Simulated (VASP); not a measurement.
A run of VASP 6.6.1 is set up as follows.

INCAR

```
ALGO     = Normal         # electronic algorithm
EDIFF    = 1E-6           # SCF threshold, eV
ENCUT    = 500            # plane-wave cutoff, eV
GGA_COMPAT= F            
ISIF     = 2              # what is computed and relaxed
ISMEAR   = 0              # smearing method
LASPH    = T              # aspherical terms in the spheres
LCHARG   = F              # write CHGCAR
LREAL    = F              # projectors in reciprocal space
LWAVE    = F              # write WAVECAR
NBANDS   = 8              # bands
NELM     = 120            # most SCF steps
PREC     = Accurate       # precision mode
SIGMA    = 0.1            # smearing width, eV
```

Contents of KPOINTS:

```
k-points
0
Gamma
  18 18 18
```

The input POSCAR:

```
Al
1.0
    0.0000000000      1.9917993750      1.9917993750
    1.9917993750      0.0000000000      1.9917993750
    1.9917993750      1.9917993750      0.0000000000
Al
1
Direct
    0.0000000000      0.0000000000      0.0000000000
```

Potentials or basis: VASP PAW LDA potentials, release 64 (Al).

The run is started by

```bash
$ cat potpaw_LDA.64/Al/POTCAR > POTCAR
$ mpirun -np 1 vasp_std > vasp.out
```

**Question.** What does it give for the pressure?

**Answer.** 0.1 GPa.

**Question.** Predict the band gap on the k mesh.

**Answer.** Zero (an odd number of electrons rules out a gap without spin polarisation).

Time and hardware: the LDA single point behind this took 8.7 s of wall time on one MPI rank of Intel Xeon 8481C. The host was shared with other jobs.
